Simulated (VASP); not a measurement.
# ZnS (P6_3mc) in VASP: notebook

The runs below take ZnS through single point, with PBE, PBE+D4, revPBE.

All numbers are computed with VASP 6.6.1; they aren't measurements. Logs are shortened: lines on timing, memory, paths and dates and some standing lists are left out, and cuts for length are marked.

## 1. The cell of the first run

The structure is hexagonal, space group P6_3mc (No. 186). Conventional cell: a = 3.769 Å, b = 3.769 Å, c = 6.305 Å, α = 90.00°, β = 90.00°, γ = 120.00°. Zn (site symmetry 3m) has 4 S at 2.32 to 2.36 Å within 3.1 Å. S (site symmetry 3m) has 4 Zn at 2.32 to 2.36 Å within 3.1 Å.

## 2. Single point, PBE

Contents of INCAR:

```
ALGO = Normal
EDIFF = 1E-6
ENCUT = 500
GGA = PE
GGA_COMPAT = False
ISIF = 2
ISMEAR = 0
LASPH = True
LCHARG = False
LREAL = False
LWAVE = False
NBANDS = 26
NELM = 120
PREC = Accurate
SIGMA = 0.05
```

Contents of KPOINTS:

```
k-points
0
Gamma
  12 12 4
```

Contents of POSCAR:

```
ZnS
1.0
    3.7685831291      0.0000000000      0.0000000000
   -1.8842915645      3.2636887261      0.0000000000
    0.0000000000      0.0000000000      6.3053333047
Zn S
2 2
Direct
    0.3333333333      0.6666666667      0.0052197899
    0.6666666667      0.3333333333      0.5052197899
    0.3333333333      0.6666666667      0.3797802101
    0.6666666667      0.3333333333      0.8797802101
```

Potentials or basis: VASP PAW PBE potentials, release 64 (Zn, S).

The run is started by

```sh
$ cat potpaw_PBE.64/Zn/POTCAR potpaw_PBE.64/S/POTCAR > POTCAR
$ mpirun -np 1 vasp_std > vasp.out
```

OUTCAR:

```text
EDIFF = 1E-6
   ENCUT = 500
   GGA = PE
   ISIF = 2
   ISMEAR = 0
   LASPH = True
   LREAL = False
   NELM = 120
   PREC = Accurate

 ion  position               nearest neighbor table
   1  0.333  0.667  0.005-   4 2.32   4 2.32   4 2.32   3 2.36
   2  0.667  0.333  0.505-   3 2.32   3 2.32   3 2.32   4 2.36
   3  0.333  0.667  0.380-   2 2.32   2 2.32   2 2.32   1 2.36
   4  0.667  0.333  0.880-   1 2.32   1 2.32   1 2.32   2 2.36

  LATTYP: Found a hexagonal cell.
 ALAT       =     3.7685831291
 C/A-ratio  =     1.6731310120

  Lattice vectors:

 A1 = (   3.7685831291,   0.0000000000,   0.0000000000)
 A2 = (  -1.8842915645,   3.2636887261,   0.0000000000)
 A3 = (   0.0000000000,   0.0000000000,   6.3053333047)

Analysis of symmetry for initial positions (statically):
=====================================================================
 Subroutine PRICEL returns:
 Original cell was already a primitive cell.

 Routine SETGRP: Setting up the symmetry group for a
 hexagonal supercell.

 Subroutine GETGRP returns: Found 12 space group operations
 (whereof  6 operations were pure point group operations)
 out of a pool of 24 trial point group operations.

The static configuration has the point symmetry C_3v.
 The point group associated with its full space group is C_6v.

Analysis of symmetry for dynamics (positions and initial velocities):
=====================================================================
 Subroutine PRICEL returns:
 Original cell was already a primitive cell.

 Routine SETGRP: Setting up the symmetry group for a
 hexagonal supercell.

 Subroutine GETGRP returns: Found 12 space group operations
 (whereof  6 operations were pure point group operations)
 out of a pool of 24 trial point group operations.

The dynamic configuration has the point symmetry C_3v.
 The point group associated with its full space group is C_6v.

 Subroutine INISYM returns: Found 12 space group operations
 (whereof  6 operations are pure point group operations),
 and found     1 'primitive' translations

----------------------------------------------------------------------------------------

                                     Primitive cell

  volume of cell :      77.5523

  direct lattice vectors                    reciprocal lattice vectors
     3.768583129  0.000000000  0.000000000     0.265351716  0.153200885  0.000000000
    -1.884291565  3.263688726  0.000000000     0.000000000  0.306401769  0.000000000
     0.000000000  0.000000000  6.305333305     0.000000000  0.000000000  0.158595898

  length of vectors
     3.768583129  3.768583129  6.305333305     0.306401769  0.306401769  0.158595898

  position of ions in fractional coordinates (direct lattice)
     0.333333333  0.666666667  0.005219790
     0.666666667  0.333333333  0.505219790
     0.333333333  0.666666667  0.379780210
     0.666666667  0.333333333  0.879780210

  ion indices of the primitive-cell ions
   primitive index   ion index
                 1           1
                 2           2
                 3           3
                 4           4

----------------------------------------------------------------------------------------

 KPOINTS: k-points

Automatic generation of k-mesh.
 Grid dimensions read from file:
 generate k-points for:   12   12    4

 Generating k-lattice:

  Cartesian coordinates                     Fractional coordinates (reciprocal lattice)
     0.022112643  0.012766740  0.000000000     0.083333333  0.000000000  0.000000000
     0.000000000  0.025533481  0.000000000     0.000000000  0.083333333  0.000000000
     0.000000000  0.000000000  0.039648975     0.000000000  0.000000000  0.250000000

  Length of vectors
     0.025533481  0.025533481  0.039648975

  Shift w.r.t. Gamma in fractional coordinates (k-lattice)
     0.000000000  0.000000000  0.000000000

 Subroutine IBZKPT returns following result:
 ===========================================

 Found     57 irreducible k-points:

 Following reciprocal coordinates:
            Coordinates               Weight
  0.000000  0.000000  0.000000      1.000000
  0.083333  0.000000  0.000000      6.000000
  0.166667 -0.000000  0.000000      6.000000
  0.250000 -0.000000  0.000000      6.000000
  0.333333 -0.000000  0.000000      6.000000
  0.416667 -0.000000  0.000000      6.000000
[... 16 lines left out ...]
  0.250000 -0.000000  0.250000     12.000000
  0.333333 -0.000000  0.250000     12.000000
 [... further k-points ...]
   k-points           NKPTS =     57   k-points in BZ     NKDIM =     57   number of bands    NBANDS=     26
   number of dos      NEDOS =    301   number of ions     NIONS =      4
   total plane-waves  NPLWV =  37632
   dimension x,y,z NGX =    28 NGY =   28 NGZ =   48
   dimension x,y,z NGXF=    56 NGYF=   56 NGZF=   96
   ions per type =               2   2
   NGX,Y,Z   is equivalent  to a cutoff of  12.35, 12.35, 12.66 a.u.
   NGXF,Y,Z  is equivalent  to a cutoff of  24.70, 24.70, 25.31 a.u.
 SYSTEM =  unknown system
   PREC   = accura    normal or accurate (medium, high low for compatibility)
   ISTART =      0    job   : 0-new  1-cont  2-samecut
   ICHARG =      2    charge: 1-file 2-atom 10-const
   ISPIN  =      1    spin polarized calculation?
   LNONCOLLINEAR =      F non collinear calculations
   LSORBIT =      F    spin-orbit coupling
   LASPH  =      T    aspherical Exc in radial PAW
   ENCUT  =  500.0 eV  36.75 Ry    6.06 a.u.   6.87  6.87 11.50*2*pi/ulx,y,z
   NELM   =    120;   NELMIN=  2; NELMDL= -5     # of ELM steps
   EDIFF  = 0.1E-05   stopping-criterion for ELM
   LREAL  =      F    real-space projection
   EDIFFG = 0.1E-04   stopping-criterion for IOM
   NSW    =      0    number of steps for IOM
   IBRION =     -1    ionic relax: 0-MD 1-quasi-New 2-CG
   NFREE  =      0    steps in history (QN), initial steepest desc. (CG)
   ISIF   =      2    stress and relaxation
   ISYM   =      2    0-nonsym 1-usesym 2-fastsym
   POTIM  = 0.5000    time-step for ionic-motion
   TEBEG  =    0.0;   TEEND  =   0.0 temperature during run
   PSTRESS=    0.0 pullay stress
   NELECT =      36.0000    total number of electrons
   NUPDOWN=      -1.0000    fix difference up-down
   EMIN   =  10.00;   EMAX   =-10.00  energy-range for DOS
   EFERMI =   0.00;   METHOD = LEGACY
   ISMEAR =     0;   SIGMA  =   0.05  broadening in eV -4-tet -1-fermi 0-gaus
   EFERMI_NEDOS =   21; number of points for ismear=-14 and -15
   IALGO  =     38    algorithm
   IMIX   =      4    mixing-type and parameters
     AMIX     =   0.40;   BMIX     =  1.00
     AMIX_MAG =   1.60;   BMIX_MAG =  1.00
  volume/ion in A,a.u.               =      19.39       130.84
  Fermi-wavevector in a.u.,A,eV,Ry     =   1.267586  2.395390 21.861485  1.606774
  Thomas-Fermi vector in A             =   2.400726
   LORBIT       =      0    0 simple, 1 ext, 2 COOP (PROOUT), +10 PAW based schemes
   GGA     = PE    functional components
   LHFCALC =     F    Hartree Fock is set to
   AEXX    =    0.0000 exact exchange contribution
   IVDW    =     0    specifies the selected vdW correction
   LEPSILON=     F    determine dielectric tensor
   LRPA    =     F    only Hartree local field effects (RPA)
 non-spin polarized calculation
 Gauss-broadening in eV      SIGMA  =   0.05
  energy-cutoff  :      500.00
  volume of cell :       77.55
 maximum number of plane-waves:      1992
 NGX is ok and might be reduce to    28

 number of electron      35.9999979 magnetization

 Free energy of the ion-electron system (eV)
  ---------------------------------------------------
  ext. energy  EPLUGINS =         0.00000000
  ---------------------------------------------------
  free energy    TOTEN  =       -13.65105687 eV

  energy without entropy =      -13.65105687  energy(sigma->0) =      -13.65105687

 E-fermi :   2.5462     XC(G=0):  -9.7070

 val. band max:        2.3136679438   @ k =   0.0000   0.0000   0.0000
 cond. band min:       4.5273529794   @ k =   0.0000   0.0000   0.0000
 fundamental gap:      2.2136850356
 Fermi energy:         2.5462389587

 k-point     1 :       0.0000    0.0000    0.0000
  band No.  band energies     occupation
      1     -11.0006      2.00000
      2     -10.0854      2.00000
      3      -4.1220      2.00000
      4      -4.1220      2.00000
      5      -4.1190      2.00000
      6      -4.0434      2.00000
[... 18 lines left out ...]
     25      10.0134      0.00000
     26      11.4789      0.00000

 k-point     2 :       0.0833    0.0000    0.0000
  band No.  band energies     occupation
      1     -10.9510      2.00000
      2     -10.0556      2.00000
      3      -4.1274      2.00000
      4      -4.1116      2.00000
      5      -4.1076      2.00000
      6      -4.0389      2.00000
[... 18 lines left out ...]
     25      10.2345      0.00000
     26      11.1937      0.00000

 k-point     3 :       0.1667   -0.0000    0.0000
  band No.  band energies     occupation
      1     -10.8090      2.00000
      2      -9.9744      2.00000
      3      -4.1367      2.00000
      4      -4.0848      2.00000
      5      -4.0834      2.00000
      6      -4.0177      2.00000
[... 18 lines left out ...]
     25      10.5653      0.00000
     26      10.8446      0.00000

 k-point     4 :       0.2500   -0.0000    0.0000
  band No.  band energies     occupation
      1     -10.5956      2.00000
      2      -9.8662      2.00000
      3      -4.1403      2.00000
      4      -4.0607      2.00000
      5      -4.0524      2.00000
      6      -3.9635      2.00000
[... 18 lines left out ...]
     25      10.8848      0.00000
     26      11.0471      0.00000
[... 496 lines left out ...]
      1     -10.7011      2.00000
      2     -10.1133      2.00000
      3      -4.1454      2.00000
      4      -4.0813      2.00000
      5      -4.0734      2.00000
      6      -4.0353      2.00000
[... 18 lines left out ...]
     25      10.4858      0.00000
     26      10.6328      0.00000

 k-point    23 :       0.2500   -0.0000    0.2500
  band No.  band energies     occupation
      1     -10.4984      2.00000
      2      -9.9836      2.00000
      3      -4.1501      2.00000
      4      -4.0738      2.00000
      5      -4.0369      2.00000
      6      -3.9758      2.00000
[... 18 lines left out ...]
     25      10.7555      0.00000
     26      11.3061      0.00000

 k-point    24 :       0.3333   -0.0000    0.2500
  band No.  band energies     occupation
      1     -10.2682      2.00000
      2      -9.8575      2.00000
      3      -4.1412      2.00000
      4      -4.0593      2.00000
      5      -4.0056      2.00000
      6      -3.8978      2.00000
[... 18 lines left out ...]
     25      11.1449      0.00000
     26      12.1729      0.00000

 [... further k-points ...]

------------------------ aborting loop because EDIFF is reached ----------------------------------------

  FORCE on cell =-STRESS in cart. coord.  units (eV):
  Direction    XX          YY          ZZ          XY          YZ          ZX
  --------------------------------------------------------------------------------------
  -------------------------------------------------------------------------------------
  Total        2.0374811      2.0374811      0.6194842      0.0000000      0.0000000      0.0000000
  in kB       42.0929424     42.0929424     12.7981137      0.0000000      0.0000000      0.0000000
  external PRESSURE =      32.3279995 kB  Pullay stress =       0.0000000 kB

 VOLUME and BASIS-vectors are now :
 -----------------------------------------------------------------------------
  energy-cutoff  :      500.00
  volume of cell :       77.55
      direct lattice vectors                 reciprocal lattice vectors
     3.768583129  0.000000000  0.000000000     0.265351716  0.153200885  0.000000000
    -1.884291565  3.263688726  0.000000000     0.000000000  0.306401769  0.000000000
     0.000000000  0.000000000  6.305333305     0.000000000  0.000000000  0.158595898

 POSITION                                       TOTAL-FORCE (eV/Angst)
 -----------------------------------------------------------------------------------
     -0.00000      2.17579      0.03291        -0.000000      0.000000      0.147017
      1.88429      1.08790      3.18558         0.000000     -0.000000      0.147017
     -0.00000      2.17579      2.39464        -0.000000      0.000000     -0.147017
      1.88429      1.08790      5.54731         0.000000      0.000000     -0.147017
 -----------------------------------------------------------------------------------
    total drift:                               -0.000001     -0.000001      0.000446

  FREE ENERGIE OF THE ION-ELECTRON SYSTEM (eV)
  ---------------------------------------------------
  free  energy   TOTEN  =       -13.6510568721 eV

  energy  without entropy=      -13.6510568721  energy(sigma->0) =      -13.65105687
```

Run time: 82 s. Hardware: 1 thread of Intel Xeon (Emerald Rapids), shared host; peak memory 0.24 GiB.

What came out:

| Item | Value |
| --- | --- |
| Free energy | -13.6511 eV |
| Pressure | 3.2 GPa |
| Largest force | 0.147 eV/Å |
| Band gap on the k mesh | 2.21 eV |

Forces in eV/Å, atoms in the order of the input:
```
Zn   0.000  0.000  0.147
Zn   0.000  0.000  0.147
S    0.000  0.000 -0.147
S    0.000  0.000 -0.147
```

Caveat: the cell stands under pressure. A k mesh can miss the band edges.

## 3. Single point, PBE+D4

This run uses another cell than the first one, of 19.79 Å³/atom.

Contents of INCAR:

```
PREC = Accurate
ENCUT = 500
EDIFF = 1E-6
ISMEAR = -4
SIGMA = 0.05
LREAL = F
LASPH = T
NELM = 120
ALGO = Normal
ISIF = 2
LWAVE = F
LCHARG = F
GGA = PE
IVDW = 13
NBANDS = 26
GGA_COMPAT = F
```

Contents of KPOINTS:

```
regular mesh
0
Gamma
  12 12 4
```

POSCAR, as its differences from that of step 2:

```diff
@@ -2,4 +2,4 @@
 1.0
-    3.7685831291      0.0000000000      0.0000000000
-   -1.8842915645      3.2636887261      0.0000000000
+    3.8070380590      0.0000000000      0.0000000000
+   -1.9035190295      3.2969916723      0.0000000000
     0.0000000000      0.0000000000      6.3053333047
```

Potentials or basis: VASP PAW PBE potentials, release 64 (Zn, S).

The run is started by

```sh
$ cat potpaw_PBE.64/Zn/POTCAR potpaw_PBE.64/S/POTCAR > POTCAR
$ mpirun -np 1 vasp_std > vasp.out
```

It took 91 s on 1 thread of Intel Xeon (Emerald Rapids), shared host; peak memory 0.24 GiB.

The run converged. Its results:

```yaml
Free_energy: -14.9002 eV
Pressure: -1.1 GPa
Largest_force: 0.072 eV/Å
Band_gap_on_the_k_mesh: 2.15 eV
Dispersion_energy_per_atom: -0.305 eV
```

Forces on the atoms (eV/Å):
```
Zn   0.000  0.000  0.072
Zn   0.000  0.000  0.072
S    0.000  0.000 -0.072
S    0.000  0.000 -0.072
```

Stress tensor (GPa, compression positive):
```
-0.62  0.00  0.00
 0.00 -0.62  0.00
 0.00  0.00 -1.95
```

Levels at points of the mesh, in eV from the valence-band top:
```tsv
k point	band 16	band 17	band 18	band 19	band 20	band 21
(0.00, 0.00, 0.00)	-0.11	0.00	0.00	2.15	3.15	6.35
(0.50, 0.00, 0.00)	-2.19	-1.67	-0.90	3.70	4.20	5.08
(0.00, 0.00, 0.50)	-0.45	-0.45	-0.45	3.56	3.56	6.74
(0.50, 0.00, 0.50)	-1.65	-1.59	-1.59	3.52	3.52	5.20
```

[end of part 1 of 2]
